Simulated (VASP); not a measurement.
# TiSe (F-43m) in VASP: a series of runs

The runs below take TiSe through single point, with PBE+U.

Everything below comes from runs of VASP 6.6.1. Logs are shortened: lines on timing, memory, paths and dates and some standing lists are left out, and cuts for length are marked.

### 1 The cell of the first run

Symmetry: F-43m, No. 216, cubic system. Conventional cell: a = 6.206 Å, b = 6.206 Å, c = 6.206 Å, α = 90.00°, β = 90.00°, γ = 90.00°. Within 3.5 Å of Ti (site symmetry -43m) lie 4 Se at 2.69 Å. Within 3.5 Å of Se (site symmetry -43m) lie 4 Ti at 2.69 Å.

### 2 Single point, PBE+U, collinear spin

Contents of INCAR:

```
SYSTEM = TiSe
PREC = Accurate
ENCUT = 500
EDIFF = 1E-6
ISMEAR = 0
SIGMA = 0.05
LREAL = .False.
LASPH = .True.
NELM = 200
ALGO = Normal
ISIF = 2
LWAVE = .False.
LCHARG = .False.
ISPIN = 2
MAGMOM = 2 0
LORBIT = 11
LMAXMIX = 4
LDAU = .True.
LDAUTYPE = 2
LDAUL = 2 -1
LDAUU = 2 0
LDAUJ = 0 0
LDAUPRINT = 1
GGA = PE
NBANDS = 20
GGA_COMPAT = .False.
```

Contents of KPOINTS:

```
Automatic mesh
0
Gamma
  5 5 5
  0 0 0
```

Contents of POSCAR:

```
TiSe
1.0
    0.0000000000      3.1030036500      3.1030036500
    3.1030036500      0.0000000000      3.1030036500
    3.1030036500      3.1030036500      0.0000000000
Ti Se
1 1
Direct
    0.0000000000      0.0000000000      0.0000000000
    0.2500000000      0.2500000000      0.2500000000
```

Potentials or basis: VASP PAW PBE potentials, release 64 (Ti_sv, Se).

Launch:

```
$ cat potpaw_PBE.64/Ti_sv/POTCAR potpaw_PBE.64/Se/POTCAR > POTCAR
$ mpirun -np 1 vasp_std > vasp.out
```

OUTCAR:

```text
SYSTEM = TiSe
   PREC = Accurate
   ENCUT = 500
   EDIFF = 1E-6
   ISMEAR = 0
   LREAL = .False.
   LASPH = .True.
   NELM = 200
   ISIF = 2
   ISPIN = 2
   LORBIT = 11
   GGA = PE

 ion  position               nearest neighbor table
   1  0.000  0.000  0.000-   2 2.69   2 2.69   2 2.69   2 2.69
   2  0.250  0.250  0.250-   1 2.69   1 2.69   1 2.69   1 2.69

  LATTYP: Found a face centered cubic cell.
 ALAT       =     6.2060073000

  Lattice vectors:

 A1 = (   0.0000000000,   3.1030036500,   3.1030036500)
 A2 = (   3.1030036500,   0.0000000000,   3.1030036500)
 A3 = (   3.1030036500,   3.1030036500,   0.0000000000)

Analysis of symmetry for initial positions (statically):
=====================================================================
 Subroutine PRICEL returns:
 Original cell was already a primitive cell.

 Routine SETGRP: Setting up the symmetry group for a
 face centered cubic supercell.

 Subroutine GETGRP returns: Found 24 space group operations
 (whereof 24 operations were pure point group operations)
 out of a pool of 48 trial point group operations.

The static configuration has the point symmetry T_d .

Analysis of symmetry for dynamics (positions and initial velocities):
=====================================================================
 Subroutine PRICEL returns:
 Original cell was already a primitive cell.

 Routine SETGRP: Setting up the symmetry group for a
 face centered cubic supercell.

 Subroutine GETGRP returns: Found 24 space group operations
 (whereof 24 operations were pure point group operations)
 out of a pool of 48 trial point group operations.

The dynamic configuration has the point symmetry T_d .

Analysis of structural, dynamic, and magnetic symmetry:
=====================================================================
 Subroutine PRICEL returns:
 Original cell was already a primitive cell.

 Routine SETGRP: Setting up the symmetry group for a
 face centered cubic supercell.

 Subroutine GETGRP returns: Found 24 space group operations
[... 156 lines left out ...]
  o =  0.0488  v =  0.0000  0.0000  0.0000  0.0000  0.0000  1.0000  0.0000  0.0000  0.0000  0.0000      0.0000  0.0000  0.0000  0.0000  0.0000  0.0000  0.0000  0.0000  0.0000  0.0000
  o =  0.0872  v =  1.0000  0.0000  0.0000  0.0000  0.0000  0.0000  0.0000  0.0000  0.0000  0.0000      0.0000  0.0000  0.0000  0.0000  0.0000  0.0000  0.0000  0.0000  0.0000  0.0000
  o =  0.0872  v =  0.0000 -0.1425 -0.0000  0.9898  0.0000  0.0000  0.0000  0.0000  0.0000  0.0000      0.0000  0.0000  0.0000  0.0000  0.0000  0.0000  0.0000  0.0000  0.0000  0.0000
  o =  0.0872  v =  0.0000  0.9898  0.0000  0.1425 -0.0000  0.0000  0.0000  0.0000  0.0000  0.0000      0.0000  0.0000  0.0000  0.0000  0.0000  0.0000  0.0000  0.0000  0.0000  0.0000
  o =  0.7770  v =  0.0000 -0.0000 -0.0530  0.0000 -0.9986  0.0000  0.0000  0.0000  0.0000  0.0000      0.0000  0.0000  0.0000  0.0000  0.0000  0.0000  0.0000  0.0000  0.0000  0.0000
  o =  0.7770  v =  0.0000  0.0000 -0.9986 -0.0000  0.0530  0.0000  0.0000  0.0000  0.0000  0.0000      0.0000  0.0000  0.0000  0.0000  0.0000  0.0000  0.0000  0.0000  0.0000  0.0000

 number of electron      17.9999998 magnetization       1.9997925

 Free energy of the ion-electron system (eV)
  ---------------------------------------------------
  ext. energy  EPLUGINS =         0.00000000
  ---------------------------------------------------
  free energy    TOTEN  =       -11.35682653 eV

  energy without entropy =      -11.35682653  energy(sigma->0) =      -11.35682653

 E-fermi :   3.4949     XC(G=0):  -8.3564

 val. band max:        3.2812640702   @ k =  -0.4000   0.4000   0.2000
 cond. band min:       3.7051343708   @ k =  -0.4000   0.4000   0.0000
 fundamental gap:      0.4238703006
 Fermi energy:         3.4949077139

 spin component 1

 k-point     1 :       0.0000    0.0000    0.0000
  band No.  band energies     occupation
      1     -54.0256      1.00000
      2     -30.3342      1.00000
      3     -30.3341      1.00000
      4     -30.3340      1.00000
      5      -9.8629      1.00000
      6       0.4968      1.00000
[... 206 lines left out ...]
      6      -0.7457      1.00000
[... 12 lines left out ...]
     19      14.1853      0.00000
     20      15.5659      0.00000
 Fermi energy:         3.4949077139

 spin component 2

 k-point     1 :       0.0000    0.0000    0.0000
  band No.  band energies     occupation
      1     -52.4561      1.00000
      2     -28.7657      1.00000
      3     -28.7657      1.00000
      4     -28.7657      1.00000
      5      -9.8501      1.00000
      6       0.6725      1.00000
[... 219 lines left out ...]
     19      14.7371      0.00000
     20      15.8206      0.00000

------------------------ aborting loop because EDIFF is reached ----------------------------------------

  FORCE on cell =-STRESS in cart. coord.  units (eV):
  Direction    XX          YY          ZZ          XY          YZ          ZX
  --------------------------------------------------------------------------------------
  -------------------------------------------------------------------------------------
  Total       -0.7963657     -0.7963657     -0.7963657      0.0000000      0.0000000      0.0000000
  in kB      -21.3523779    -21.3523779    -21.3523779      0.0000000      0.0000000      0.0000000
  external PRESSURE =     -21.3523779 kB  Pullay stress =       0.0000000 kB

 VOLUME and BASIS-vectors are now :
 -----------------------------------------------------------------------------
  energy-cutoff  :      500.00
  volume of cell :       59.76
      direct lattice vectors                 reciprocal lattice vectors
     0.000000000  3.103003650  3.103003650    -0.161134197  0.161134197  0.161134197
     3.103003650  0.000000000  3.103003650     0.161134197 -0.161134197  0.161134197
     3.103003650  3.103003650  0.000000000     0.161134197  0.161134197 -0.161134197

 POSITION                                       TOTAL-FORCE (eV/Angst)
 -----------------------------------------------------------------------------------
      0.00000      0.00000      0.00000         0.000000      0.000000      0.000000
      1.55150      1.55150      1.55150        -0.000000     -0.000000     -0.000000
 -----------------------------------------------------------------------------------
    total drift:                                0.000000      0.000000      0.000000

  FREE ENERGIE OF THE ION-ELECTRON SYSTEM (eV)
  ---------------------------------------------------
  free  energy   TOTEN  =       -11.3568265337 eV

  energy  without entropy=      -11.3568265336  energy(sigma->0) =      -11.35682653

 total charge

# of ion       s       p       d       tot
------------------------------------------
    1        2.132   6.035   1.969  10.136
    2        1.426   2.459   0.021   3.906
--------------------------------------------------
tot          3.558   8.494   1.990  14.042

 magnetization (x)

# of ion       s       p       d       tot
------------------------------------------
    1        0.019   0.012   1.636   1.667
    2       -0.006  -0.058   0.017  -0.047
--------------------------------------------------
tot          0.013  -0.045   1.652   1.620
```

stdout:

```text
POSCAR found type information on POSCAR TiSe
 POSCAR found :  2 types and       2 ions
 scaLAPACK will be used
 LDA part: xc-table for (Slater+PW92), standard interpolation
 POSCAR, INCAR and KPOINTS ok, starting setup
 FFT: planning ... GRIDC
 FFT: planning ... GRID_SOFT
 FFT: planning ... GRID
 WAVECAR not read
 entering main loop
```

Wall time 21 s (1 thread of Intel Xeon 8481C, shared host); peak memory 0.2 GiB.

What came out:

* Free energy: -11.3568 eV
* Pressure: -2.1 GPa
* Band gap on the k mesh: 0.42 eV (least direct gap 0.46 eV)
* Net moment: 2.00 μB per cell
* Site moments: Ti +1.67; Se -0.05 μB
* Valence electrons inside the program's atomic spheres: Ti 10.14; Se 3.91

Eigenvalues of the final occupation matrices:
| site | spin | trace | eigenvalues |
| --- | --- | --- | --- |
| site 1 d | 1 | 1.82 | 0.09 0.09 0.09 0.78 0.78 |
| site 1 d | 2 | 0.17 | 0.01 0.01 0.05 0.05 0.05 |

Caveat: an odd mesh through Γ misses points on the zone boundary, where band edges can lie.

### 3 Single point, PBE+U, collinear spin

Contents of INCAR:

```
PREC = Accurate ; ENCUT = 500
EDIFF = 1E-6 ; ISMEAR = 0
SIGMA = 0.05 ; LREAL = False
LASPH = True ; NELM = 200
ALGO = Normal ; ISIF = 2
LWAVE = False ; LCHARG = False
ISPIN = 2 ; MAGMOM = 1.79 -0.05
LORBIT = 11 ; LMAXMIX = 4
LDAU = True ; LDAUTYPE = 2
LDAUL = 2 -1 ; LDAUU = 2 0
LDAUJ = 0 0 ; LDAUPRINT = 1
GGA = PE ; NBANDS = 20
GGA_COMPAT = False
```

Contents of KPOINTS:

```
Automatic mesh
0
Gamma
  5 5 5
```

POSCAR is that of step 2.

Potentials or basis: VASP PAW PBE potentials, release 64 (Ti_sv, Se).

Launch:

```
$ cat potpaw_PBE.64/Ti_sv/POTCAR potpaw_PBE.64/Se/POTCAR > POTCAR
$ mpirun -np 1 vasp_std > vasp.out
```

Wall time 34 s (1 thread of Intel Xeon 8481C, shared host); peak memory 0.2 GiB.

Results (log left out):

- Free energy: -11.3568 eV
- Pressure: -2.1 GPa
- Band gap on the k mesh: 0.42 eV (least direct gap 0.46 eV)
- Net moment: 2.00 μB per cell
- Site moments: Ti +1.67; Se -0.05 μB
- Valence electrons inside the program's atomic spheres: Ti 10.14; Se 3.91

Levels at points of the mesh, in eV from the valence-band top:
Spin up:
```tsv
k point	band 8	band 9	band 10	band 11	band 12	band 13
(0.00, 0.00, 0.00)	-2.78	-0.40	-0.40	0.71	3.58	3.58
```
Spin down:
```csv
k point,band 4,band 5,band 6,band 7,band 8,band 9,band 10,band 11,band 12,band 13
"(0.00, 0.00, 0.00)",-32.05,-13.13,-2.61,-2.61,-2.61,1.19,2.93,2.93,4.33,4.33
```

Eigenvalues of the final occupation matrices:
```csv
site,spin,trace,eigenvalues
site 1 d,1,1.82,0.09 0.09 0.09 0.78 0.78
site 1 d,2,0.17,0.01 0.01 0.05 0.05 0.05
```

Caveat: an odd mesh through Γ misses points on the zone boundary, where band edges can lie.
